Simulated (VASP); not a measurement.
# MgSe (P6_3mc) in VASP: further runs, part 2 of 2

VASP 6.6.1.

### 3 Single point, PBE (volume scaled by 0.88, then relaxed in part)

File INCAR:

```
SYSTEM = MgSe
PREC = Accurate
ENCUT = 600
EDIFF = 1E-6
ISMEAR = 0
SIGMA = 0.02
LREAL = .FALSE.
LASPH = .TRUE.
NELM = 120
ALGO = Normal
ISIF = 2
LWAVE = .FALSE.
LCHARG = .FALSE.
GGA = PE
NBANDS = 16
GGA_COMPAT = .FALSE.
```

File KPOINTS:

```
regular mesh
0
G
  6 6 4
  0 0 0
```

File POSCAR:

```
MgSe
1.0
    4.0964443187      0.0000000000      0.0000000000
   -2.0482221594      3.5476248452      0.0000000000
    0.0000000000      0.0000000000      6.5236919244
Mg Se
2 2
Direct
    0.6666666667      0.3333333333      0.4962338073
    0.3333333333      0.6666666667      0.9962338073
    0.6666666667      0.3333333333      0.8787661927
    0.3333333333      0.6666666667      0.3787661927
```

Potentials or basis: VASP PAW PBE potentials, release 64 (Mg, Se).

Launch:

```
cat potpaw_PBE.64/Mg/POTCAR potpaw_PBE.64/Se/POTCAR > POTCAR
mpirun -np 1 vasp_std > vasp.out
```

OUTCAR:

```text
SYSTEM = MgSe
   PREC = Accurate
   ENCUT = 600
   EDIFF = 1E-6
   ISMEAR = 0
   LREAL = .FALSE.
   LASPH = .TRUE.
   NELM = 120
   ISIF = 2
   GGA = PE

 ion  position               nearest neighbor table
   1  0.667  0.333  0.496-   4 2.49   4 2.49   4 2.49   3 2.50
   2  0.333  0.667  0.996-   3 2.49   3 2.49   3 2.49   4 2.50
   3  0.667  0.333  0.879-   2 2.49   2 2.49   2 2.49   1 2.50
   4  0.333  0.667  0.379-   1 2.49   1 2.49   1 2.49   2 2.50

  LATTYP: Found a hexagonal cell.
 ALAT       =     4.0964443187
 C/A-ratio  =     1.5925254725

  Lattice vectors:

 A1 = (   4.0964443187,   0.0000000000,   0.0000000000)
 A2 = (  -2.0482221594,   3.5476248452,   0.0000000000)
 A3 = (   0.0000000000,   0.0000000000,   6.5236919244)

Analysis of symmetry for initial positions (statically):
=====================================================================
 Subroutine PRICEL returns:
 Original cell was already a primitive cell.

 Routine SETGRP: Setting up the symmetry group for a
 hexagonal supercell.

 Subroutine GETGRP returns: Found 12 space group operations
 (whereof  6 operations were pure point group operations)
 out of a pool of 24 trial point group operations.

The static configuration has the point symmetry C_3v.
 The point group associated with its full space group is C_6v.

Analysis of symmetry for dynamics (positions and initial velocities):
=====================================================================
 Subroutine PRICEL returns:
 Original cell was already a primitive cell.

 Routine SETGRP: Setting up the symmetry group for a
 hexagonal supercell.

 Subroutine GETGRP returns: Found 12 space group operations
 (whereof  6 operations were pure point group operations)
 out of a pool of 24 trial point group operations.

The dynamic configuration has the point symmetry C_3v.
 The point group associated with its full space group is C_6v.

 Subroutine INISYM returns: Found 12 space group operations
 (whereof  6 operations are pure point group operations),
 and found     1 'primitive' translations

----------------------------------------------------------------------------------------

                                     Primitive cell

  volume of cell :      94.8065

  direct lattice vectors                    reciprocal lattice vectors
     4.096444319  0.000000000  0.000000000     0.244114144  0.140939367  0.000000000
    -2.048222159  3.547624845  0.000000000     0.000000000  0.281878734  0.000000000
     0.000000000  0.000000000  6.523691924     0.000000000  0.000000000  0.153287435

  length of vectors
     4.096444319  4.096444319  6.523691924     0.281878734  0.281878734  0.153287435

  position of ions in fractional coordinates (direct lattice)
     0.666666667  0.333333333  0.496233807
     0.333333333  0.666666667  0.996233807
     0.666666667  0.333333333  0.878766193
     0.333333333  0.666666667  0.378766193

  ion indices of the primitive-cell ions
   primitive index   ion index
                 1           1
                 2           2
                 3           3
                 4           4

----------------------------------------------------------------------------------------

[... 25 lines left out ...]
            Coordinates               Weight
  0.000000  0.000000  0.000000      1.000000
  0.166667  0.000000  0.000000      6.000000
  0.333333 -0.000000  0.000000      6.000000
  0.500000  0.000000  0.000000      3.000000
  0.166667  0.166667  0.000000      6.000000
  0.333333  0.166667  0.000000     12.000000
[... 13 lines left out ...]
  0.333333  0.166667  0.500000     12.000000
  0.333333  0.333333  0.500000      2.000000
   k-points           NKPTS =     21   k-points in BZ     NKDIM =     21   number of bands    NBANDS=     16
   number of dos      NEDOS =    301   number of ions     NIONS =      4
   total plane-waves  NPLWV =  69984
   dimension x,y,z NGX =    36 NGY =   36 NGZ =   54
   dimension x,y,z NGXF=    72 NGYF=   72 NGZF=  108
   ions per type =               2   2
   NGX,Y,Z   is equivalent  to a cutoff of  14.61, 14.61, 13.76 a.u.
   NGXF,Y,Z  is equivalent  to a cutoff of  29.22, 29.22, 27.52 a.u.
 SYSTEM =  MgSe
   PREC   = accura    normal or accurate (medium, high low for compatibility)
   ISTART =      0    job   : 0-new  1-cont  2-samecut
   ICHARG =      2    charge: 1-file 2-atom 10-const
   ISPIN  =      1    spin polarized calculation?
   LNONCOLLINEAR =      F non collinear calculations
   LSORBIT =      F    spin-orbit coupling
   LASPH  =      T    aspherical Exc in radial PAW
   ENCUT  =  600.0 eV  44.10 Ry    6.64 a.u.   8.18  8.18 13.03*2*pi/ulx,y,z
   NELM   =    120;   NELMIN=  2; NELMDL= -5     # of ELM steps
   EDIFF  = 0.1E-05   stopping-criterion for ELM
   LREAL  =      F    real-space projection
   EDIFFG = 0.1E-04   stopping-criterion for IOM
   NSW    =      0    number of steps for IOM
   IBRION =     -1    ionic relax: 0-MD 1-quasi-New 2-CG
   NFREE  =      0    steps in history (QN), initial steepest desc. (CG)
   ISIF   =      2    stress and relaxation
   ISYM   =      2    0-nonsym 1-usesym 2-fastsym
   POTIM  = 0.5000    time-step for ionic-motion
   TEBEG  =    0.0;   TEEND  =   0.0 temperature during run
   PSTRESS=    0.0 pullay stress
   NELECT =      16.0000    total number of electrons
   NUPDOWN=      -1.0000    fix difference up-down
   EMIN   =  10.00;   EMAX   =-10.00  energy-range for DOS
   EFERMI =   0.00;   METHOD = LEGACY
   ISMEAR =     0;   SIGMA  =   0.02  broadening in eV -4-tet -1-fermi 0-gaus
   EFERMI_NEDOS =   21; number of points for ismear=-14 and -15
   IALGO  =     38    algorithm
   IMIX   =      4    mixing-type and parameters
     AMIX     =   0.40;   BMIX     =  1.00
     AMIX_MAG =   1.60;   BMIX_MAG =  1.00
  volume/ion in A,a.u.               =      23.70       159.95
  Fermi-wavevector in a.u.,A,eV,Ry     =   0.904695  1.709625 11.135997  0.818473
  Thomas-Fermi vector in A             =   2.028173
   LORBIT       =      0    0 simple, 1 ext, 2 COOP (PROOUT), +10 PAW based schemes
   GGA     = PE    functional components
   LHFCALC =     F    Hartree Fock is set to
   AEXX    =    0.0000 exact exchange contribution
   IVDW    =     0    specifies the selected vdW correction
   LEPSILON=     F    determine dielectric tensor
   LRPA    =     F    only Hartree local field effects (RPA)
 non-spin polarized calculation
 Gauss-broadening in eV      SIGMA  =   0.02
  energy-cutoff  :      600.00
  volume of cell :       94.81
 maximum number of plane-waves:      3184
 NGX is ok and might be reduce to    36
   NGX = 17   NGY = 17   NGZ = 27

 number of electron      16.0000000 magnetization

 Free energy of the ion-electron system (eV)
  ---------------------------------------------------
  ext. energy  EPLUGINS =         0.00000000
  ---------------------------------------------------
  free energy    TOTEN  =       -14.79317636 eV

  energy without entropy =      -14.79317636  energy(sigma->0) =      -14.79317636

 E-fermi :   1.5848     XC(G=0):  -8.5717

 val. band max:        1.4600130111   @ k =   0.0000   0.0000   0.0000
 cond. band min:       4.5239477173   @ k =   0.0000   0.0000   0.0000
 fundamental gap:      3.0639347062
 Fermi energy:         1.5848467869

 k-point     1 :       0.0000    0.0000    0.0000
  band No.  band energies     occupation
      1     -10.6566      2.00000
      2      -9.8955      2.00000
      3      -2.2369      2.00000
      4       0.7637      2.00000
      5       0.7637      2.00000
      6       1.2822      2.00000
[... 376 lines left out ...]
      3      -1.7970      2.00000
      4      -1.7970      2.00000
      5      -0.8895      2.00000
      6      -0.8895      2.00000
[... 8 lines left out ...]
     15      10.3120      0.00000
     16      10.3120      0.00000

------------------------ aborting loop because EDIFF is reached ----------------------------------------

  FORCE on cell =-STRESS in cart. coord.  units (eV):
  Direction    XX          YY          ZZ          XY          YZ          ZX
  --------------------------------------------------------------------------------------
  -------------------------------------------------------------------------------------
  Total        4.3888820      4.3888820      4.4037960     -0.0000000      0.0000000      0.0000000
  in kB       74.1696625     74.1696625     74.4216994     -0.0000000      0.0000000      0.0000000
  external PRESSURE =      74.2536748 kB  Pullay stress =       0.0000000 kB

 VOLUME and BASIS-vectors are now :
 -----------------------------------------------------------------------------
  energy-cutoff  :      600.00
  volume of cell :       94.81
      direct lattice vectors                 reciprocal lattice vectors
     4.096444319  0.000000000  0.000000000     0.244114144  0.140939367  0.000000000
    -2.048222159  3.547624845  0.000000000     0.000000000  0.281878734  0.000000000
     0.000000000  0.000000000  6.523691924     0.000000000  0.000000000  0.153287435

 POSITION                                       TOTAL-FORCE (eV/Angst)
 -----------------------------------------------------------------------------------
      2.04822      1.18254      3.23728        -0.000000      0.000000     -0.002388
     -0.00000      2.36508      6.49912        -0.000000      0.000000     -0.002388
      2.04822      1.18254      5.73280         0.000000      0.000000      0.002388
     -0.00000      2.36508      2.47095         0.000000     -0.000000      0.002388
 -----------------------------------------------------------------------------------
    total drift:                               -0.000000      0.000000      0.000099

  FREE ENERGIE OF THE ION-ELECTRON SYSTEM (eV)
  ---------------------------------------------------
  free  energy   TOTEN  =       -14.7931763607 eV

  energy  without entropy=      -14.7931763607  energy(sigma->0) =      -14.79317636
```

OSZICAR:

```text
N       E                     dE             d eps       ncg     rms          rms(c)
DAV:   1     0.676488045998E+02    0.67649E+02   -0.62716E+03   672   0.895E+02
DAV:   2    -0.967937826424E+01   -0.77328E+02   -0.70264E+02   936   0.139E+02
DAV:   3    -0.154046317707E+02   -0.57253E+01   -0.57074E+01   904   0.412E+01
DAV:   4    -0.154582407404E+02   -0.53609E-01   -0.53605E-01   808   0.477E+00
DAV:   5    -0.154587486546E+02   -0.50791E-03   -0.50791E-03   912   0.474E-01    0.443E+00
DAV:   6    -0.148558398541E+02    0.60291E+00   -0.75816E-01   736   0.388E+00    0.281E+00
DAV:   7    -0.147828645384E+02    0.72975E-01   -0.37905E-01   872   0.276E+00    0.146E+00
DAV:   8    -0.147932033492E+02   -0.10339E-01   -0.17495E-02   712   0.791E-01    0.420E-01
DAV:   9    -0.147928601204E+02    0.34323E-03   -0.43022E-04   800   0.128E-01    0.199E-01
DAV:  10    -0.147932013471E+02   -0.34123E-03   -0.10834E-03   712   0.150E-01    0.688E-02
DAV:  11    -0.147931715693E+02    0.29778E-04   -0.12081E-04   848   0.526E-02    0.256E-02
DAV:  12    -0.147931764376E+02   -0.48683E-05   -0.18738E-05   744   0.209E-02    0.816E-03
DAV:  13    -0.147931763607E+02    0.76896E-07   -0.31883E-07   680   0.306E-03
   1 F= -.14793176E+02 E0= -.14793176E+02  d E =-.943090E-21
```

stdout:

```text
POSCAR found type information on POSCAR MgSe
 POSCAR found :  2 types and       4 ions
 scaLAPACK will be used
 LDA part: xc-table for (Slater+PW92), standard interpolation
 POSCAR, INCAR and KPOINTS ok, starting setup
 FFT: planning ... GRIDC
 FFT: planning ... GRID_SOFT
 FFT: planning ... GRID
 WAVECAR not read
 entering main loop
```

Run time: 34 s. Hardware: 1 thread of Intel Xeon Platinum 8375C at 2.90GHz (Ice Lake), shared host; peak memory 0.25 GiB.

What came out:

* Free energy: -14.7932 eV
* Pressure: 7.4 GPa
* Band gap on the k mesh: 3.06 eV, direct

Forces on the atoms (eV/Å):
```
Mg   0.000  0.000 -0.002
Mg   0.000  0.000 -0.002
Se   0.000  0.000  0.002
Se   0.000  0.000  0.002
```

Levels at points of the mesh, in eV from the valence-band top:
```csv
k point,band 4,band 5,band 6,band 7,band 8,band 9,band 10,band 11,band 12,band 13
"(0.00, 0.00, 0.00)",-0.70,-0.70,-0.18,-0.18,0.00,3.06,4.07,6.86,6.86,7.68
"(0.50, 0.00, 0.00)",-2.85,-2.24,-1.49,-1.16,-0.57,4.07,4.74,5.39,6.90,8.35
"(0.00, 0.00, 0.50)",-2.25,-0.45,-0.45,-0.45,-0.45,4.50,4.50,7.03,7.03,7.03
"(0.50, 0.00, 0.50)",-3.58,-1.08,-1.08,-0.98,-0.98,4.09,4.09,5.66,5.66,8.82
```

### 4 Single point, PBE (volume scaled by 0.91, then relaxed in part)

File INCAR:

```
SYSTEM = MgSe
PREC = Accurate
ENCUT = 600
EDIFF = 1E-6
ISMEAR = 0
SIGMA = 0.02
LREAL = .False.
LASPH = .True.
NELM = 120
ALGO = Normal
ISIF = 2
LWAVE = .False.
LCHARG = .True.
GGA = PE
LELF = .True.
LVHAR = .True.
NBANDS = 16
GGA_COMPAT = .False.
```

File KPOINTS:

```
Automatic mesh
0
Gamma
  6 6 4
  0 0 0
```

File POSCAR:

```
MgSe
1.0
    4.1294019851      0.0000000000      0.0000000000
   -2.0647009925      3.5761670215      0.0000000000
    0.0000000000      0.0000000000      6.6388361708
Mg Se
2 2
Direct
    0.6666666667      0.3333333333      0.4976389567
    0.3333333333      0.6666666667      0.9976389567
    0.6666666667      0.3333333333      0.8773610433
    0.3333333333      0.6666666667      0.3773610433
```

Launch:

```
cat potpaw_PBE.64/Mg/POTCAR potpaw_PBE.64/Se/POTCAR > POTCAR
mpirun -np 1 vasp_std > vasp.out
```

Wall time 38 s (1 thread of Intel Xeon Platinum 8375C at 2.90GHz (Ice Lake), shared host); peak memory 0.25 GiB.

It converged, with:

```yaml
Free_energy: -14.9187 eV
Pressure: 5.1 GPa
Largest_force: 0.009 eV/Å
Band_gap_on_the_k_mesh: 2.96 eV, direct
```

Forces on the atoms (eV/Å):
```
Mg   0.000  0.000 -0.009
Mg   0.000  0.000 -0.009
Se   0.000  0.000  0.009
Se   0.000  0.000  0.009
```

Levels at points of the mesh, in eV from the valence-band top:
| k point | band 4 | band 5 | band 6 | band 7 | band 8 | band 9 | band 10 | band 11 | band 12 | band 13 |
| --- | --- | --- | --- | --- | --- | --- | --- | --- | --- | --- |
| (0.00, 0.00, 0.00) | -0.58 | -0.58 | -0.10 | -0.10 | 0.00 | 2.96 | 4.08 | 6.89 | 6.89 | 7.55 |
| (0.50, 0.00, 0.00) | -2.72 | -2.11 | -1.35 | -1.07 | -0.49 | 4.15 | 4.74 | 5.32 | 6.92 | 8.24 |
| (0.00, 0.00, 0.50) | -2.16 | -0.35 | -0.35 | -0.35 | -0.35 | 4.44 | 4.44 | 7.07 | 7.07 | 7.07 |
| (0.50, 0.00, 0.50) | -3.40 | -0.97 | -0.97 | -0.93 | -0.93 | 4.10 | 4.10 | 5.66 | 5.66 | 8.75 |

### 5 Overview

```csv
cell,k mesh,smearing,gap on the mesh (eV),pressure (GPa),largest force (eV/Å)
"a = 4.255, b = 4.255, c = 6.849 Å, angles 90.0, 90.0, 120.0°, 4 atoms",4 × 4 × 2,gaussian 0.15 eV,2.57,0.1,0.05
"a = 4.096, b = 4.096, c = 6.524 Å, angles 90.0, 90.0, 120.0°, 4 atoms",6 × 6 × 4,gaussian 0.02 eV,3.06,7.4,-
"a = 4.129, b = 4.129, c = 6.639 Å, angles 90.0, 90.0, 120.0°, 4 atoms",6 × 6 × 4,gaussian 0.02 eV,2.96,5.1,0.01
```

Alike in all rows: task single point; level PBE; potentials or basis VASP PAW PBE potentials, release 64 (Mg, Se); no spin polarisation; cutoff (eV) 600.

Caveats: some runs use coarse meshes.

Absolute energies hang on the potentials; compare differences alone.
